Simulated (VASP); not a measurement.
Na3SbH (perovskite type):

```
Sb H Na
1.0
     4.72921    0.00000    0.00000
     0.00000    4.72921    0.00000
     0.00000    0.00000    4.72921
Sb H Na
1 1 3
Direct
  0.00000 0.00000 0.00000
  0.50000 0.50000 0.50000
  0.50000 0.50000 0.00000
  0.50000 0.00000 0.50000
  0.00000 0.50000 0.50000
```

```yaml
Program: VASP 6.6.1
Task: relaxation of cell and atoms
Functional: LDA
Potentials_or_basis: VASP PAW LDA potentials, release 64 (Sb, H, Na_pv)
Cutoff: 500 eV
k_mesh: 7 × 7 × 7
Occupations: fermi-dirac, width 0.05 eV
Spin: no spin polarisation
```

At the start: pressure -1.4 GPa; volume 21.15 Å³/atom.

**Question.** Where does the relaxation end?

**Answer.** Over 4 steps the energy falls by 5.6 meV/atom and the volume is 19.95 Å³/atom (-5.7 %); space group Pm-3m (No. 221, to 0.1 Å) before and after.

Step by step:
| step | energy change (eV) | largest force (eV/Å) | pressure (GPa) | volume (Å³) |
| --- | --- | --- | --- | --- |
| 1 | 0.0000 | 0.0000 | -1.44 | 105.77 |
| 2 | -0.0203 | 0.0000 | -0.79 | 102.88 |
| 3 | -0.0281 | 0.0000 | -0.13 | 100.24 |
| 4 | -0.0282 | 0.0000 | 0.01 | 99.73 |

Final structure:
```
CELL_PARAMETERS angstrom
4.63748 0.00000 0.00000
0.00000 4.63748 0.00000
0.00000 0.00000 4.63748
ATOMIC_POSITIONS crystal
Sb 0.00000 0.00000 0.00000
H 0.50000 0.50000 0.50000
Na 0.50000 0.50000 0.00000
Na 0.50000 0.00000 0.50000
Na 0.00000 0.50000 0.50000
```

Timing: the LDA cell relaxation behind this (5 atoms in its input) took 62 s of wall time on one MPI rank of Intel Xeon 8481C. The command was `mpirun -np 1 vasp_std > vasp.out`. The host was shared with other jobs.
